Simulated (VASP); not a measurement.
# BBr2 (Fmmm) in VASP: single point with PBE

Aim: the single point of BBr2 with PBE.

Everything below comes from runs of VASP 6.6.1. Logs are shortened: lines on timing, memory, paths and dates and some standing lists are left out, and cuts for length are marked.

### Step 1. The cell of the first run

The structure is orthorhombic, space group Fmmm (No. 69). Conventional cell: a = 8.021 Å, b = 8.953 Å, c = 15.785 Å, α = 90.00°, β = 90.00°, γ = 90.00°. B (site symmetry mm2) has 2 Br at 1.89 Å within 2.5 Å. Br (site symmetry m) has 1 B at 1.89 Å within 2.5 Å.

The cell was generated, and may not be a known phase.

### Step 2. Single point, PBE

Contents of INCAR:

```
ALGO = Normal ; EDIFF = 1E-7
ENCUT = 520 ; GGA = PE
ISIF = 2 ; ISMEAR = 0
LASPH = True ; LCHARG = False
LREAL = False ; LWAVE = False
NBANDS = 26 ; NELM = 60
PREC = Accurate ; SIGMA = 0.01
```

Contents of KPOINTS:

```
k-points
0
Gamma
  8 8 8
```

Contents of POSCAR:

```
BBr2
1.0
    0.0000000000      4.4766615771      7.8922655166
    4.0105594034      0.0000000000      7.8922655166
    4.0105594034      4.4766615771      0.0000000000
B Br
2 4
Direct
    0.1640891018      0.1640891018      0.8359108982
    0.8359108982      0.8359108982      0.1640891018
    0.9004667948      0.3195068527      0.0995332052
    0.3195068527      0.9004667948      0.6804931473
    0.0995332052      0.6804931473      0.9004667948
    0.6804931473      0.0995332052      0.3195068527
```

Potentials or basis: VASP PAW PBE potentials, release 64 (B, Br).

Run with:

```bash
cat potpaw_PBE.64/B/POTCAR potpaw_PBE.64/Br/POTCAR > POTCAR
mpirun -np 1 vasp_std > vasp.out
```

OUTCAR:

```text
EDIFF = 1E-7
   ENCUT = 520
   GGA = PE
   ISIF = 2
   ISMEAR = 0
   LASPH = True
   LREAL = False
   NELM = 60
   PREC = Accurate

 ion  position               nearest neighbor table
   1  0.164  0.164  0.836-   3 1.89   4 1.89
   2  0.836  0.836  0.164-   5 1.89   6 1.89
   3  0.900  0.320  0.100-   1 1.89
   4  0.320  0.900  0.680-   1 1.89
   5  0.100  0.680  0.900-   2 1.89
   6  0.680  0.100  0.320-   2 1.89

  LATTYP: Found a face centered orthorhombic cell.
 ALAT       =     8.0211188068
 B/A-ratio  =     1.1162187433
 C/A-ratio  =     1.9678714919

  Lattice vectors:

 A1 = (   0.0000000000,   4.4766615771,   7.8922655166)
 A2 = (   4.0105594034,   0.0000000000,   7.8922655166)
 A3 = (   4.0105594034,   4.4766615771,   0.0000000000)

Analysis of symmetry for initial positions (statically):
=====================================================================
 Subroutine PRICEL returns:
 Original cell was already a primitive cell.

 Routine SETGRP: Setting up the symmetry group for a
 face centered orthorhombic supercell.

 Subroutine GETGRP returns: Found  8 space group operations
 (whereof  8 operations were pure point group operations)
 out of a pool of  8 trial point group operations.

The static configuration has the point symmetry D_2h.

Analysis of symmetry for dynamics (positions and initial velocities):
=====================================================================
 Subroutine PRICEL returns:
 Original cell was already a primitive cell.

 Routine SETGRP: Setting up the symmetry group for a
 face centered orthorhombic supercell.

 Subroutine GETGRP returns: Found  8 space group operations
 (whereof  8 operations were pure point group operations)
 out of a pool of  8 trial point group operations.

The dynamic configuration has the point symmetry D_2h.

 Subroutine INISYM returns: Found  8 space group operations
 (whereof  8 operations are pure point group operations),
 and found     1 'primitive' translations

----------------------------------------------------------------------------------------

                                     Primitive cell

  volume of cell :     283.3942

  direct lattice vectors                    reciprocal lattice vectors
     0.000000000  4.476661577  7.892265517    -0.124670887  0.111690373  0.063353165
     4.010559403  0.000000000  7.892265517     0.124670887 -0.111690373  0.063353165
     4.010559403  4.476661577  0.000000000     0.124670887  0.111690373 -0.063353165

  length of vectors
     9.073497333  8.852821116  6.010414761     0.178972604  0.178972604  0.178972604

  position of ions in fractional coordinates (direct lattice)
     0.164089102  0.164089102  0.835910898
     0.835910898  0.835910898  0.164089102
     0.900466795  0.319506853  0.099533205
     0.319506853  0.900466795  0.680493147
     0.099533205  0.680493147  0.900466795
     0.680493147  0.099533205  0.319506853

  ion indices of the primitive-cell ions
   primitive index   ion index
                 1           1
                 2           2
                 3           3
                 4           4
                 5           5
                 6           6

----------------------------------------------------------------------------------------

 KPOINTS: k-points

Automatic generation of k-mesh.
 Grid dimensions read from file:
 generate k-points for:    8    8    8

 Generating k-lattice:

  Cartesian coordinates                     Fractional coordinates (reciprocal lattice)
    -0.015583861  0.013961297  0.007919146     0.125000000  0.000000000  0.000000000
     0.015583861 -0.013961297  0.007919146     0.000000000  0.125000000  0.000000000
     0.015583861  0.013961297 -0.007919146    -0.000000000 -0.000000000  0.125000000

  Length of vectors
     0.022371576  0.022371576  0.022371576

  Shift w.r.t. Gamma in fractional coordinates (k-lattice)
     0.000000000  0.000000000  0.000000000

 Subroutine IBZKPT returns following result:
 ===========================================

 Found     95 irreducible k-points:

 Following reciprocal coordinates:
            Coordinates               Weight
  0.000000  0.000000  0.000000      1.000000
  0.125000  0.000000 -0.000000      8.000000
  0.250000  0.000000 -0.000000      8.000000
  0.375000 -0.000000 -0.000000      8.000000
  0.500000  0.000000 -0.000000      4.000000
  0.125000  0.125000  0.000000      2.000000
[... 16 lines left out ...]
  0.250000  0.000000  0.125000      8.000000
  0.375000  0.000000  0.125000      8.000000
 [... further k-points ...]
   k-points           NKPTS =     95   k-points in BZ     NKDIM =     95   number of bands    NBANDS=     26
   number of dos      NEDOS =    301   number of ions     NIONS =      6
   total plane-waves  NPLWV = 235200
   dimension x,y,z NGX =    70 NGY =   70 NGZ =   48
   dimension x,y,z NGXF=   140 NGYF=  140 NGZF=   96
   ions per type =               2   4
   NGX,Y,Z   is equivalent  to a cutoff of  12.83, 13.15, 13.28 a.u.
   NGXF,Y,Z  is equivalent  to a cutoff of  25.65, 26.29, 26.55 a.u.
 SYSTEM =  unknown system
   PREC   = accura    normal or accurate (medium, high low for compatibility)
   ISTART =      0    job   : 0-new  1-cont  2-samecut
   ICHARG =      2    charge: 1-file 2-atom 10-const
   ISPIN  =      1    spin polarized calculation?
   LNONCOLLINEAR =      F non collinear calculations
   LSORBIT =      F    spin-orbit coupling
   LASPH  =      T    aspherical Exc in radial PAW
   ENCUT  =  520.0 eV  38.22 Ry    6.18 a.u.  16.87 16.46 11.18*2*pi/ulx,y,z
   NELM   =     60;   NELMIN=  2; NELMDL= -5     # of ELM steps
   EDIFF  = 0.1E-06   stopping-criterion for ELM
   LREAL  =      F    real-space projection
   EDIFFG = 0.1E-05   stopping-criterion for IOM
   NSW    =      0    number of steps for IOM
   IBRION =     -1    ionic relax: 0-MD 1-quasi-New 2-CG
   NFREE  =      0    steps in history (QN), initial steepest desc. (CG)
   ISIF   =      2    stress and relaxation
   ISYM   =      2    0-nonsym 1-usesym 2-fastsym
   POTIM  = 0.5000    time-step for ionic-motion
   TEBEG  =    0.0;   TEEND  =   0.0 temperature during run
   PSTRESS=    0.0 pullay stress
   NELECT =      34.0000    total number of electrons
   NUPDOWN=      -1.0000    fix difference up-down
   EMIN   =  10.00;   EMAX   =-10.00  energy-range for DOS
   EFERMI =   0.00;   METHOD = LEGACY
   ISMEAR =     0;   SIGMA  =   0.01  broadening in eV -4-tet -1-fermi 0-gaus
   EFERMI_NEDOS =   21; number of points for ismear=-14 and -15
   IALGO  =     38    algorithm
   IMIX   =      4    mixing-type and parameters
     AMIX     =   0.40;   BMIX     =  1.00
     AMIX_MAG =   1.60;   BMIX_MAG =  1.00
  volume/ion in A,a.u.               =      47.23       318.74
  Fermi-wavevector in a.u.,A,eV,Ry     =   0.807429  1.525819  8.870197  0.651941
  Thomas-Fermi vector in A             =   1.916046
   LORBIT       =      0    0 simple, 1 ext, 2 COOP (PROOUT), +10 PAW based schemes
   GGA     = PE    functional components
   LHFCALC =     F    Hartree Fock is set to
   AEXX    =    0.0000 exact exchange contribution
   IVDW    =     0    specifies the selected vdW correction
   LEPSILON=     F    determine dielectric tensor
   LRPA    =     F    only Hartree local field effects (RPA)
 non-spin polarized calculation
 Gauss-broadening in eV      SIGMA  =   0.01
  energy-cutoff  :      520.00
  volume of cell :      283.39
 maximum number of plane-waves:      7664
 NGX is ok and might be reduce to    70

 number of electron      33.9999999 magnetization

 Free energy of the ion-electron system (eV)
  ---------------------------------------------------
  ext. energy  EPLUGINS =         0.00000000
  ---------------------------------------------------
  free energy    TOTEN  =       -17.61825926 eV

  energy without entropy =      -17.61825926  energy(sigma->0) =      -17.61825926

 E-fermi :  -0.7587     XC(G=0):  -5.7213

 val. band max:       -0.8202413066   @ k =   0.5000  -0.1250   0.3750
 cond. band min:      -0.6105293330   @ k =   0.5000   0.0000   0.5000
 fundamental gap:      0.2097119736
 Fermi energy:        -0.7586995527

 k-point     1 :       0.0000    0.0000    0.0000
  band No.  band energies     occupation
      1     -17.8097      2.00000
      2     -17.6571      2.00000
      3     -17.1948      2.00000
      4     -17.0769      2.00000
      5      -8.8910      2.00000
      6      -8.6906      2.00000
[... 18 lines left out ...]
     25       4.8667      0.00000
     26       4.8985      0.00000

 k-point     2 :       0.1250    0.0000   -0.0000
  band No.  band energies     occupation
      1     -17.8058      2.00000
      2     -17.6560      2.00000
      3     -17.1991      2.00000
      4     -17.0783      2.00000
      5      -8.8857      2.00000
      6      -8.6804      2.00000
[... 18 lines left out ...]
     25       4.8558      0.00000
     26       4.8910      0.00000

 k-point     3 :       0.2500    0.0000   -0.0000
  band No.  band energies     occupation
      1     -17.7962      2.00000
      2     -17.6536      2.00000
      3     -17.2096      2.00000
      4     -17.0817      2.00000
      5      -8.8722      2.00000
      6      -8.6557      2.00000
[... 18 lines left out ...]
     25       4.8254      0.00000
     26       4.9619      0.00000

 k-point     4 :       0.3750   -0.0000   -0.0000
  band No.  band energies     occupation
      1     -17.7861      2.00000
      2     -17.6514      2.00000
      3     -17.2203      2.00000
      4     -17.0852      2.00000
      5      -8.8577      2.00000
      6      -8.6308      2.00000
[... 18 lines left out ...]
     25       4.6208      0.00000
     26       5.0775      0.00000

 k-point     5 :       0.5000    0.0000   -0.0000
  band No.  band energies     occupation
      1     -17.7817      2.00000
      2     -17.6506      2.00000
      3     -17.2247      2.00000
      4     -17.0867      2.00000
      5      -8.8515      2.00000
      6      -8.6204      2.00000
[... 18 lines left out ...]
     25       4.4519      0.00000
     26       4.9411      0.00000

 k-point     6 :       0.1250    0.1250    0.0000
  band No.  band energies     occupation
      1     -17.8072      2.00000
      2     -17.6597      2.00000
      3     -17.1977      2.00000
      4     -17.0738      2.00000
      5      -8.8973      2.00000
      6      -8.6826      2.00000
[... 427 lines left out ...]
 k-point    21 :       0.5000    0.5000    0.0000
  band No.  band energies     occupation
      1     -17.7905      2.00000
      2     -17.6775      2.00000
      3     -17.2126      2.00000
      4     -17.0579      2.00000
      5      -8.9271      2.00000
      6      -8.6432      2.00000
[... 18 lines left out ...]
     25       4.7141      0.00000
     26       5.1675      0.00000

 k-point    22 :       0.1250    0.0000    0.1250
  band No.  band energies     occupation
      1     -17.8060      2.00000
      2     -17.6539      2.00000
      3     -17.1985      2.00000
      4     -17.0804      2.00000
      5      -8.8914      2.00000
      6      -8.6939      2.00000
[... 18 lines left out ...]
     25       4.7746      0.00000
     26       5.0306      0.00000

 k-point    23 :       0.2500    0.0000    0.1250
  band No.  band energies     occupation
      1     -17.7995      2.00000
      2     -17.6506      2.00000
      3     -17.2054      2.00000
      4     -17.0842      2.00000
      5      -8.8863      2.00000
      6      -8.6859      2.00000
[... 18 lines left out ...]
     25       4.8982      0.00000
     26       5.1430      0.00000

 k-point    24 :       0.3750    0.0000    0.1250
  band No.  band energies     occupation
      1     -17.7897      2.00000
      2     -17.6482      2.00000
      3     -17.2161      2.00000
      4     -17.0876      2.00000
      5      -8.8728      2.00000
      6      -8.6611      2.00000
[... 18 lines left out ...]
     25       4.7627      0.00000
     26       5.1385      0.00000

 [... further k-points ...]

------------------------ aborting loop because EDIFF is reached ----------------------------------------

  FORCE on cell =-STRESS in cart. coord.  units (eV):
  Direction    XX          YY          ZZ          XY          YZ          ZX
  --------------------------------------------------------------------------------------
  -------------------------------------------------------------------------------------
  Total        0.0813040     -0.0201915     -0.0374406     -0.0000000      0.0000000      0.0000000
  in kB        0.4596548     -0.1141534     -0.2116718     -0.0000000      0.0000000      0.0000000
  external PRESSURE =       0.0446099 kB  Pullay stress =       0.0000000 kB

 VOLUME and BASIS-vectors are now :
 -----------------------------------------------------------------------------
  energy-cutoff  :      520.00
  volume of cell :      283.39
      direct lattice vectors                 reciprocal lattice vectors
     0.000000000  4.476661577  7.892265517    -0.124670887  0.111690373  0.063353165
     4.010559403  0.000000000  7.892265517     0.124670887 -0.111690373  0.063353165
     4.010559403  4.476661577  0.000000000     0.124670887  0.111690373 -0.063353165

 POSITION                                       TOTAL-FORCE (eV/Angst)
 -----------------------------------------------------------------------------------
      4.01056      4.47666      2.59007        -0.000000      0.000000      0.005881
      4.01056      4.47666     13.19446        -0.000000      0.000000     -0.005881
      1.68059      4.47666      9.62836         0.008020      0.000000     -0.002464
      6.34053      4.47666      9.62836        -0.008020      0.000000     -0.002464
      6.34053      4.47666      6.15618        -0.008020      0.000000      0.002464
      1.68059      4.47666      6.15618         0.008020      0.000000      0.002464
 -----------------------------------------------------------------------------------
    total drift:                                0.000000      0.000000     -0.000000

  FREE ENERGIE OF THE ION-ELECTRON SYSTEM (eV)
  ---------------------------------------------------
  free  energy   TOTEN  =       -17.6182592557 eV

  energy  without entropy=      -17.6182592557  energy(sigma->0) =      -17.61825926
```

Wall time 26 min (1 thread of Intel Xeon (Emerald Rapids), shared host); peak memory 0.89 GiB.

Results:

```
Free energy            : -17.6183 eV
Pressure               : 0.0 GPa
Largest force          : 0.008 eV/Å
Band gap on the k mesh : 0.21 eV (least direct gap 0.23 eV)
```

Forces in eV/Å, atoms in the order of the input:
```
B    0.000  0.000  0.006
B    0.000  0.000 -0.006
Br   0.008  0.000 -0.002
Br  -0.008  0.000 -0.002
Br  -0.008  0.000  0.002
Br   0.008  0.000  0.002
```

Levels at points of the mesh, in eV from the valence-band top:
| k point | band 13 | band 14 | band 15 | band 16 | band 17 | band 18 | band 19 | band 20 | band 21 | band 22 |
| --- | --- | --- | --- | --- | --- | --- | --- | --- | --- | --- |
| (0.00, 0.00, 0.00) | -3.75 | -3.64 | -3.38 | -2.88 | -0.27 | 0.36 | 1.42 | 1.56 | 3.14 | 3.56 |
| (0.50, 0.00, 0.00) | -3.65 | -3.52 | -3.44 | -2.86 | -0.11 | 0.48 | 1.51 | 1.68 | 3.86 | 4.31 |
| (0.50, 0.50, 0.00) | -3.87 | -3.59 | -3.54 | -2.62 | -0.23 | 0.53 | 1.27 | 1.73 | 2.78 | 3.82 |
| (0.50, 0.00, 0.50) | -3.40 | -3.36 | -3.20 | -2.93 | -0.02 | 0.21 | 1.38 | 1.73 | 3.23 | 3.82 |
| (0.00, 0.50, 0.50) | -3.57 | -3.38 | -3.18 | -2.64 | -0.32 | 0.71 | 1.49 | 1.65 | 3.01 | 4.10 |

A k mesh can miss the band edges.
